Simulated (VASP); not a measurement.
Write the native input for VASP 6.6.1 that does the following.

| Item | Value |
| --- | --- |
| Task | single point |
| Functional | PBE |
| Dispersion | D3(BJ) |
| Potentials or basis | VASP PAW PBE potentials, release 64 (Cs_sv, Cl) |
| Cutoff | 500 eV |
| k mesh | 6 × 6 × 6 |
| Occupations | gaussian, width 0.02 eV |
| Spin | no spin polarisation |
| Dipole correction | no |
| Further INCAR settings | ALGO = Normal; EDIFF = 1e-06; NBANDS = 15 |

The structure of CsCl lies in POSCAR:

```
CsCl
1.0
    0.0000000000      3.4836044835      3.4836044835
    3.4836044835      0.0000000000      3.4836044835
    3.4836044835      3.4836044835      0.0000000000
Cs Cl
1 1
Direct
    0.0000000000      0.0000000000      0.0000000000
    0.5000000000      0.5000000000      0.5000000000
```

The input as run:

INCAR

```
SYSTEM = CsCl
ALGO = Normal
EDIFF = 1E-6
ENCUT = 500
GGA = PE
GGA_COMPAT = .FALSE.
ISIF = 2
ISMEAR = 0
IVDW = 12
LASPH = .TRUE.
LCHARG = .FALSE.
LREAL = .FALSE.
LWAVE = .FALSE.
NBANDS = 15
NELM = 120
PREC = Accurate
SIGMA = 0.02
```

KPOINTS

```
k-points
0
G
  6 6 6
  0 0 0
```

Potentials or basis: VASP PAW PBE potentials, release 64 (Cs_sv, Cl).

Run with:

```bash
$ cat potpaw_PBE.64/Cs_sv/POTCAR potpaw_PBE.64/Cl/POTCAR > POTCAR
$ mpirun -np 1 vasp_std > vasp.out
```

It gave:

- Pressure: 0.0 GPa
- Band gap on the k mesh: 4.96 eV, indirect (least direct gap 4.98 eV)
- Dispersion energy per atom: -0.167 eV

Caveat: spin-orbit coupling is left out, which moves the levels of the heavy elements.

Wall time 18 s on 1 thread of AMD EPYC 7R43 64-Core Processor (Zen 3), on a shared host, peak memory 0.18 GiB.
